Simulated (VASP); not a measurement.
# ZrB2Pd (Amm2) in VASP: a series of runs

ZrB2Pd is run at these levels: PBEsol; tasks: single point.

All numbers are computed with VASP 6.6.1; they aren't measurements. Logs are shortened: lines on timing, memory, paths and dates and some standing lists are left out, and cuts for length are marked.

## Step 1: The cell of the first run

It takes space group Amm2 (No. 38, orthorhombic). Conventional cell: a = 3.057 Å, b = 3.281 Å, c = 8.794 Å, α = 90.00°, β = 90.00°, γ = 90.00°. Zr (site symmetry mm2) has 7 B at 2.41 to 2.58 Å and 6 Pd at 2.92 to 2.95 Å and 2 Zr at 3.06 Å within 3.2 Å. Within 3.1 Å of Pd (site symmetry mm2) lie 7 B at 2.32 to 2.76 Å and 6 Zr at 2.92 to 2.95 Å and 2 Pd at 3.06 Å. B (site symmetry mm2) has 2 B at 1.79 Å and 2 Pd at 2.32 Å within 2.4 Å. Within 2.4 Å of B (site symmetry mm2) lie 2 B at 1.79 Å and 4 Pd at 2.35 Å.

## Step 2: Single point, PBEsol (Nb replaced by Pd, lengths x 0.970, strained)

The input, INCAR:

```
SYSTEM = ZrB2Pd
ALGO     = Normal         ! electronic algorithm
EDIFF    = 1E-7           ! SCF threshold, eV
ENCUT    = 520            ! plane-wave cutoff, eV
GGA      = PS             ! functional
ISIF     = 2              ! what is computed and relaxed
ISMEAR   = 0              ! smearing method
LASPH    = .TRUE.         ! aspherical terms in the spheres
LCHARG   = .FALSE.        ! write CHGCAR
LREAL    = .FALSE.        ! projectors in reciprocal space
LWAVE    = .FALSE.        ! write WAVECAR
NBANDS   = 22             ! bands
NELM     = 100            ! most SCF steps
PREC     = Accurate       ! precision mode
SIGMA    = 0.1            ! smearing width, eV
```

The input, KPOINTS:

```
k-points
0
G
  6 6 6
  0 0 0
```

The input, POSCAR:

```
ZrB2Pd
1.0
    3.0573901216      0.0000000000      0.0000000000
    0.0000000000      1.6406684572      4.3969668757
    0.0000000000     -1.6406684572      4.3969668757
Zr Pd B
1 1 2
Direct
    0.0000000000      0.1483710000      0.1483710000
    0.5000000000      0.8617740000      0.8617740000
    0.5000000000      0.5479740000      0.5479740000
    0.0000000000      0.4418800000      0.4418800000
```

Potentials or basis: VASP PAW PBE potentials, release 64 (Zr_sv, Pd, B).

Run with:

```bash
> cat potpaw_PBE.64/Zr_sv/POTCAR potpaw_PBE.64/Pd/POTCAR potpaw_PBE.64/B/POTCAR > POTCAR
> mpirun -np 1 vasp_std > vasp.out
```

OUTCAR:

```text
SYSTEM = ZrB2Pd
   EDIFF = 1E-7
   ENCUT = 520
   GGA = PS
   ISIF = 2
   ISMEAR = 0
   LASPH = .TRUE.
   LREAL = .FALSE.
   NELM = 100
   PREC = Accurate

 ion  position               nearest neighbor table
   1  0.000  0.148  0.148-   3 2.41   3 2.41   3 2.41   3 2.41   4 2.45   4 2.45   4 2.58   2 2.92
                             2 2.92   2 2.92   2 2.92   2 2.95   2 2.95
   2  0.500  0.862  0.862-   3 2.32   3 2.32   4 2.35   4 2.35   4 2.35   4 2.35   3 2.76   1 2.92
                             1 2.92   1 2.92   1 2.92   1 2.95   1 2.95
   3  0.500  0.548  0.548-   4 1.79   4 1.79   2 2.32   2 2.32   1 2.41   1 2.41   1 2.41   1 2.41
                             2 2.76
   4  0.000  0.442  0.442-   3 1.79   3 1.79   2 2.35   2 2.35   2 2.35   2 2.35   1 2.45   1 2.45
                             1 2.58

  LATTYP: Found a base centered orthorhombic cell.
 ALAT       =     3.2813369144
 B/A-ratio  =     2.6799850125
 C/A-ratio  =     0.9317513566

  Lattice vectors:

 A1 = (   0.0000000000,   1.6406684572,  -4.3969668757)
 A2 = (   0.0000000000,   1.6406684572,   4.3969668757)
 A3 = (   3.0573901216,   0.0000000000,   0.0000000000)

Analysis of symmetry for initial positions (statically):
=====================================================================
 Subroutine PRICEL returns:
 Original cell was already a primitive cell.

 Routine SETGRP: Setting up the symmetry group for a
 base centered orthorhombic supercell.

 Subroutine GETGRP returns: Found  4 space group operations
 (whereof  4 operations were pure point group operations)
 out of a pool of  8 trial point group operations.

The static configuration has the point symmetry C_2v.

Analysis of symmetry for dynamics (positions and initial velocities):
=====================================================================
 Subroutine PRICEL returns:
 Original cell was already a primitive cell.

 Routine SETGRP: Setting up the symmetry group for a
 base centered orthorhombic supercell.

 Subroutine GETGRP returns: Found  4 space group operations
 (whereof  4 operations were pure point group operations)
 out of a pool of  8 trial point group operations.

The dynamic configuration has the point symmetry C_2v.

 Subroutine INISYM returns: Found  4 space group operations
 (whereof  4 operations are pure point group operations),
 and found     1 'primitive' translations

----------------------------------------------------------------------------------------

                                     Primitive cell

  volume of cell :      44.1118

  direct lattice vectors                    reciprocal lattice vectors
     3.057390122  0.000000000  0.000000000     0.327076350  0.000000000  0.000000000
     0.000000000  1.640668457  4.396966876     0.000000000  0.304753832  0.113714752
     0.000000000 -1.640668457  4.396966876     0.000000000 -0.304753832  0.113714752

  length of vectors
     3.057390122  4.693091805  4.693091805     0.327076350  0.325278255  0.325278255

  position of ions in fractional coordinates (direct lattice)
     0.000000000  0.148371000  0.148371000
     0.500000000  0.861774000  0.861774000
     0.500000000  0.547974000  0.547974000
     0.000000000  0.441880000  0.441880000

  ion indices of the primitive-cell ions
   primitive index   ion index
                 1           1
                 2           2
                 3           3
                 4           4

----------------------------------------------------------------------------------------

 KPOINTS: k-points

Automatic generation of k-mesh.
 Grid dimensions read from file:
 generate k-points for:    6    6    6

 Generating k-lattice:

  Cartesian coordinates                     Fractional coordinates (reciprocal lattice)
     0.054512725  0.000000000  0.000000000     0.166666667  0.000000000  0.000000000
     0.000000000  0.050792305  0.018952459     0.000000000  0.166666667  0.000000000
     0.000000000 -0.050792305  0.018952459     0.000000000  0.000000000  0.166666667

  Length of vectors
     0.054512725  0.054213043  0.054213043

  Shift w.r.t. Gamma in fractional coordinates (k-lattice)
     0.000000000  0.000000000  0.000000000

 Subroutine IBZKPT returns following result:
 ===========================================

 Found     52 irreducible k-points:

 Following reciprocal coordinates:
            Coordinates               Weight
  0.000000  0.000000  0.000000      1.000000
  0.166667  0.000000  0.000000      2.000000
  0.333333  0.000000  0.000000      2.000000
  0.500000  0.000000  0.000000      1.000000
  0.000000  0.166667 -0.000000      4.000000
  0.166667  0.166667 -0.000000      8.000000
[... 16 lines left out ...]
  0.333333  0.333333  0.166667      8.000000
  0.500000  0.333333  0.166667      4.000000
 [... further k-points ...]
   k-points           NKPTS =     52   k-points in BZ     NKDIM =     52   number of bands    NBANDS=     22
   number of dos      NEDOS =    301   number of ions     NIONS =      4
   total plane-waves  NPLWV =  31104
   dimension x,y,z NGX =    24 NGY =   36 NGZ =   36
   dimension x,y,z NGXF=    48 NGYF=   72 NGZF=   72
   ions per type =               1   1   2
   NGX,Y,Z   is equivalent  to a cutoff of  13.05, 12.75, 12.75 a.u.
   NGXF,Y,Z  is equivalent  to a cutoff of  26.10, 25.50, 25.50 a.u.
 SYSTEM =  ZrB2Pd
   PREC   = accura    normal or accurate (medium, high low for compatibility)
   ISTART =      0    job   : 0-new  1-cont  2-samecut
   ICHARG =      2    charge: 1-file 2-atom 10-const
   ISPIN  =      1    spin polarized calculation?
   LNONCOLLINEAR =      F non collinear calculations
   LSORBIT =      F    spin-orbit coupling
   LASPH  =      T    aspherical Exc in radial PAW
   ENCUT  =  520.0 eV  38.22 Ry    6.18 a.u.   5.68  8.73  8.73*2*pi/ulx,y,z
   NELM   =    100;   NELMIN=  2; NELMDL= -5     # of ELM steps
   EDIFF  = 0.1E-06   stopping-criterion for ELM
   LREAL  =      F    real-space projection
   EDIFFG = 0.1E-05   stopping-criterion for IOM
   NSW    =      0    number of steps for IOM
   IBRION =     -1    ionic relax: 0-MD 1-quasi-New 2-CG
   NFREE  =      0    steps in history (QN), initial steepest desc. (CG)
   ISIF   =      2    stress and relaxation
   ISYM   =      2    0-nonsym 1-usesym 2-fastsym
   POTIM  = 0.5000    time-step for ionic-motion
   TEBEG  =    0.0;   TEEND  =   0.0 temperature during run
   PSTRESS=    0.0 pullay stress
   NELECT =      28.0000    total number of electrons
   NUPDOWN=      -1.0000    fix difference up-down
   EMIN   =  10.00;   EMAX   =-10.00  energy-range for DOS
   EFERMI =   0.00;   METHOD = LEGACY
   ISMEAR =     0;   SIGMA  =   0.10  broadening in eV -4-tet -1-fermi 0-gaus
   EFERMI_NEDOS =   21; number of points for ismear=-14 and -15
   IALGO  =     38    algorithm
   IMIX   =      4    mixing-type and parameters
     AMIX     =   0.40;   BMIX     =  1.00
     AMIX_MAG =   1.60;   BMIX_MAG =  1.00
  volume/ion in A,a.u.               =      11.03        74.42
  Fermi-wavevector in a.u.,A,eV,Ry     =   1.406941  2.658733 26.932501  1.979483
  Thomas-Fermi vector in A             =   2.529250
   LORBIT       =      0    0 simple, 1 ext, 2 COOP (PROOUT), +10 PAW based schemes
   GGA     = PS    functional components
   LHFCALC =     F    Hartree Fock is set to
   AEXX    =    0.0000 exact exchange contribution
   IVDW    =     0    specifies the selected vdW correction
   LEPSILON=     F    determine dielectric tensor
   LRPA    =     F    only Hartree local field effects (RPA)
 non-spin polarized calculation
 Gauss-broadening in eV      SIGMA  =   0.10
  energy-cutoff  :      520.00
  volume of cell :       44.11
 maximum number of plane-waves:      1213
 NGX is ok and might be reduce to    24
   NGX = 11   NGY = 17   NGZ = 17

 number of electron      28.0000000 magnetization

 Free energy of the ion-electron system (eV)
  ---------------------------------------------------
  ext. energy  EPLUGINS =         0.00000000
  ---------------------------------------------------
  free energy    TOTEN  =       -31.00155233 eV

  energy without entropy =      -30.99259871  energy(sigma->0) =      -30.99707552

 E-fermi :  10.7632     XC(G=0): -12.9698

 val. band max:       10.7463901536   @ k =   0.3333  -0.3333   0.3333
 cond. band min:      10.7689379931   @ k =   0.0000   0.5000   0.1667
 fundamental gap:      0.0225478396
 Fermi energy:        10.7632448268

 k-point     1 :       0.0000    0.0000    0.0000
  band No.  band energies     occupation
      1     -37.3702      2.00000
      2     -15.6664      2.00000
      3     -15.3980      2.00000
      4     -15.0654      2.00000
      5      -1.1726      2.00000
      6       3.7475      2.00000
[... 14 lines left out ...]
     21      18.3840      0.00000
     22      18.6375      0.00000

 k-point     2 :       0.1667    0.0000    0.0000
  band No.  band energies     occupation
      1     -37.3481      2.00000
      2     -15.6419      2.00000
      3     -15.3713      2.00000
      4     -15.2998      2.00000
      5      -0.7724      2.00000
      6       4.0947      2.00000
[... 14 lines left out ...]
     21      18.0231      0.00000
     22      19.9504      0.00000

 k-point     3 :       0.3333    0.0000    0.0000
  band No.  band energies     occupation
      1     -37.3035      2.00000
      2     -15.7453      2.00000
      3     -15.5901      2.00000
      4     -15.3173      2.00000
      5       0.3173      2.00000
      6       3.6849      2.00000
[... 14 lines left out ...]
     21      18.2105      0.00000
     22      20.1891      0.00000
[... 476 lines left out ...]
 k-point    23 :       0.3333    0.3333    0.1667
  band No.  band energies     occupation
      1     -37.2932      2.00000
      2     -15.7200      2.00000
      3     -15.5850      2.00000
      4     -15.4495      2.00000
      5       0.6642      2.00000
      6       3.6220      2.00000
[... 14 lines left out ...]
     21      18.8405      0.00000
     22      21.1312      0.00000

 k-point    24 :       0.5000    0.3333    0.1667
  band No.  band energies     occupation
      1     -37.2710      2.00000
      2     -15.9258      2.00000
      3     -15.5568      2.00000
      4     -15.4201      2.00000
      5       1.8357      2.00000
      6       2.1433      2.00000
[... 14 lines left out ...]
     21      19.7837      0.00000
     22      20.2728      0.00000

 [... further k-points ...]
[... 5 lines left out ...]
  --------------------------------------------------------------------------------------
  -------------------------------------------------------------------------------------
  Total        3.6377663      5.6632032      0.3169387      0.0000000      0.0000000      0.0000000
  in kB      132.1266752    205.6922126     11.5114744      0.0000000      0.0000000      0.0000000
  external PRESSURE =     116.4434541 kB  Pullay stress =       0.0000000 kB

 VOLUME and BASIS-vectors are now :
 -----------------------------------------------------------------------------
  energy-cutoff  :      520.00
  volume of cell :       44.11
      direct lattice vectors                 reciprocal lattice vectors
     3.057390122  0.000000000  0.000000000     0.327076350  0.000000000  0.000000000
     0.000000000  1.640668457  4.396966876     0.000000000  0.304753832  0.113714752
     0.000000000 -1.640668457  4.396966876     0.000000000 -0.304753832  0.113714752

 POSITION                                       TOTAL-FORCE (eV/Angst)
 -----------------------------------------------------------------------------------
      0.00000      0.00000      1.30476         0.000000      0.000000     -0.168145
      1.52870      0.00000      7.57838         0.000000      0.000000      0.403890
      1.52870      0.00000      4.81885         0.000000      0.000000     -0.608092
      0.00000      0.00000      3.88586         0.000000      0.000000      0.372347
 -----------------------------------------------------------------------------------
    total drift:                                0.000000     -0.000000      0.000379

  FREE ENERGIE OF THE ION-ELECTRON SYSTEM (eV)
  ---------------------------------------------------
  free  energy   TOTEN  =       -31.0015523320 eV

  energy  without entropy=      -30.9925987095  energy(sigma->0) =      -30.99707552
```

Wall time 32 s (1 thread of Intel Xeon Platinum 8488C (Sapphire Rapids), shared host); peak memory 0.21 GiB.

What came out:

| Property | Result |
| --- | --- |
| Free energy | -31.0016 eV |
| Pressure | 11.6 GPa |
| Largest force | 0.608 eV/Å |
| Band gap on the k mesh | zero (band 14 reaches 11.14 eV, above the bottom of band 15 at 10.04 eV) |

Forces in eV/Å, atoms in the order of the input:
```
Zr   0.000  0.000 -0.168
Pd   0.000  0.000  0.404
B    0.000  0.000 -0.608
B    0.000  0.000  0.372
```

Stress tensor (GPa, compression positive):
```
13.21  0.00  0.00
 0.00 20.57  0.00
 0.00  0.00  1.15
```

Levels at points of the mesh, in eV from the Fermi level:
```tsv
k point	band 10	band 11	band 12	band 13	band 14	band 15	band 16	band 17	band 18	band 19
(0.00, 0.00, 0.00)	-3.11	-2.97	-2.32	-1.48	-1.09	-0.19	3.65	4.01	5.16	5.17
(0.50, 0.00, 0.00)	-4.51	-3.08	-2.42	-0.86	0.33	0.89	2.04	2.80	5.65	6.00
(0.00, 0.50, 0.00)	-3.60	-3.38	-2.58	-1.48	-1.05	-0.72	3.55	3.57	4.43	4.90
(0.50, 0.50, 0.00)	-3.81	-3.05	-2.37	-2.26	-0.77	1.99	3.86	4.50	5.57	5.82
(0.00, 0.50, 0.50)	-4.03	-3.15	-1.87	-1.34	-0.05	0.49	3.07	4.16	4.72	5.23
(0.50, 0.50, 0.50)	-3.89	-3.61	-2.91	-1.53	-1.14	0.47	1.19	1.41	5.93	6.61
```

Caveat: the cell differs from its parent crystal (Nb replaced by Pd, lengths x 0.970, strained); the PAW data sets were made with another functional, which shifts forces and pressure a little.

## Step 3: Single point, PBEsol (Nb replaced by Pd, lengths x 0.970, strained)

The input, INCAR:

```
PREC = Accurate ; ENCUT = 520
EDIFF = 1E-6 ; ISMEAR = 0
SIGMA = 0.1 ; LREAL = False
LASPH = True ; NELM = 100
ALGO = Normal ; ISIF = 2
LWAVE = False ; LCHARG = True
GGA = PS ; LELF = True
LVHAR = True ; NBANDS = 22
```

The input, KPOINTS:

```
Automatic mesh
0
Gamma
  14 14 14
```

POSCAR is that of step 2.

Potentials or basis: VASP PAW PBE potentials, release 64 (Zr_sv, Pd, B).

Run with:

```bash
> cat potpaw_PBE.64/Zr_sv/POTCAR potpaw_PBE.64/Pd/POTCAR potpaw_PBE.64/B/POTCAR > POTCAR
> mpirun -np 1 vasp_std > vasp.out
```

OUTCAR:

```text
PREC = Accurate
   ENCUT = 520
   EDIFF = 1E-6
   ISMEAR = 0
   LREAL = False
   LASPH = True
   NELM = 100
   ISIF = 2
   GGA = PS

 ion  position               nearest neighbor table
   1  0.000  0.148  0.148-   3 2.41   3 2.41   3 2.41   3 2.41   4 2.45   4 2.45   4 2.58   2 2.92
                             2 2.92   2 2.92   2 2.92   2 2.95   2 2.95
   2  0.500  0.862  0.862-   3 2.32   3 2.32   4 2.35   4 2.35   4 2.35   4 2.35   3 2.76   1 2.92
                             1 2.92   1 2.92   1 2.92   1 2.95   1 2.95
   3  0.500  0.548  0.548-   4 1.79   4 1.79   2 2.32   2 2.32   1 2.41   1 2.41   1 2.41   1 2.41
                             2 2.76
[... 807 lines left out ...]
  -------------------------------------------------------------------------------------
  Total        3.5732612      5.6375713      0.4319691      0.0000000      0.0000000      0.0000000
  in kB      129.7837939    204.7612404     15.6894734      0.0000000      0.0000000      0.0000000
  external PRESSURE =     116.7448359 kB  Pullay stress =       0.0000000 kB

 VOLUME and BASIS-vectors are now :
 -----------------------------------------------------------------------------
  energy-cutoff  :      520.00
  volume of cell :       44.11
      direct lattice vectors                 reciprocal lattice vectors
     3.057390122  0.000000000  0.000000000     0.327076350  0.000000000  0.000000000
     0.000000000  1.640668457  4.396966876     0.000000000  0.304753832  0.113714752
     0.000000000 -1.640668457  4.396966876     0.000000000 -0.304753832  0.113714752

 POSITION                                       TOTAL-FORCE (eV/Angst)
 -----------------------------------------------------------------------------------
      0.00000      0.00000      1.30476         0.000000      0.000000     -0.181377
      1.52870      0.00000      7.57838         0.000000      0.000000      0.372298
      1.52870      0.00000      4.81885         0.000000      0.000000     -0.652044
      0.00000      0.00000      3.88586         0.000000      0.000000      0.461123
 -----------------------------------------------------------------------------------
    total drift:                                0.000000     -0.000000      0.000927

  FREE ENERGIE OF THE ION-ELECTRON SYSTEM (eV)
  ---------------------------------------------------
  free  energy   TOTEN  =       -31.0081748589 eV

  energy  without entropy=      -30.9997042528  energy(sigma->0) =      -31.00393956
```

OSZICAR:

```text
N       E                     dE             d eps       ncg     rms          rms(c)
DAV:   1     0.182417335773E+03    0.18242E+03   -0.14561E+04 20064   0.126E+03
DAV:   2    -0.244483969017E+02   -0.20687E+03   -0.19913E+03 22796   0.330E+02
DAV:   3    -0.350253296741E+02   -0.10577E+02   -0.10469E+02 32402   0.642E+01
DAV:   4    -0.352802372668E+02   -0.25491E+00   -0.25452E+00 25986   0.850E+00
DAV:   5    -0.352844231400E+02   -0.41859E-02   -0.41854E-02 28390   0.100E+00    0.272E+01
DAV:   6    -0.318369123498E+02    0.34475E+01   -0.29084E+01 23518   0.385E+01    0.122E+01
DAV:   7    -0.311372004691E+02    0.69971E+00   -0.70082E+00 24030   0.229E+01    0.627E+00
DAV:   8    -0.310160347456E+02    0.12117E+00   -0.75473E-01 22992   0.633E+00    0.288E+00
DAV:   9    -0.310086497471E+02    0.73850E-02   -0.25420E-02 24854   0.121E+00    0.516E-01
DAV:  10    -0.310081619705E+02    0.48778E-03   -0.48842E-03 25040   0.611E-01    0.124E-01
DAV:  11    -0.310081753883E+02   -0.13418E-04   -0.52327E-04 24530   0.194E-01    0.243E-02
DAV:  12    -0.310081746960E+02    0.69231E-06   -0.29673E-05 24566   0.404E-02    0.136E-02
DAV:  13    -0.310081748589E+02   -0.16286E-06   -0.19771E-06 20114   0.124E-02
   1 F= -.31008175E+02 E0= -.31003940E+02  d E =-.847061E-02
```

stdout:

```text
POSCAR found type information on POSCAR ZrPdB
 POSCAR found :  3 types and       4 ions
 scaLAPACK will be used
 -----------------------------------------------------------------------------
|                                                                             |
|                                                                             |
|     You enforced a specific xc type in the INCAR file but a different       |
|     I HOPE YOU KNOW WHAT YOU ARE DOING!                                     |
|                                                                             |
 -----------------------------------------------------------------------------

 LDA part: xc-table for (Slater+PW92), standard interpolation
 POSCAR, INCAR and KPOINTS ok, starting setup
 FFT: planning ... GRIDC
 FFT: planning ... GRID_SOFT
 FFT: planning ... GRID
 WAVECAR not read
 entering main loop
```

Run time: 3.7 min. Hardware: 1 thread of Intel Xeon Platinum 8488C (Sapphire Rapids), shared host; peak memory 0.57 GiB.

Results:

```yaml
Free_energy: -31.0082 eV
Pressure: 11.7 GPa
Largest_force: 0.652 eV/Å
Band_gap_on_the_k_mesh: zero (band 14 reaches 11.26 eV, above the bottom of band 15 at 10.05 eV)
```

Forces on the atoms (eV/Å):
```
Zr   0.000  0.000 -0.181
Pd   0.000  0.000  0.372
B    0.000  0.000 -0.652
B    0.000  0.000  0.461
```

Stress tensor (GPa, compression positive):
```
12.98  0.00  0.00
 0.00 20.48  0.00
 0.00  0.00  1.57
```

Caveat: the cell differs from its parent crystal (Nb replaced by Pd, lengths x 0.970, strained); the PAW data sets were made with another functional, which shifts forces and pressure a little.
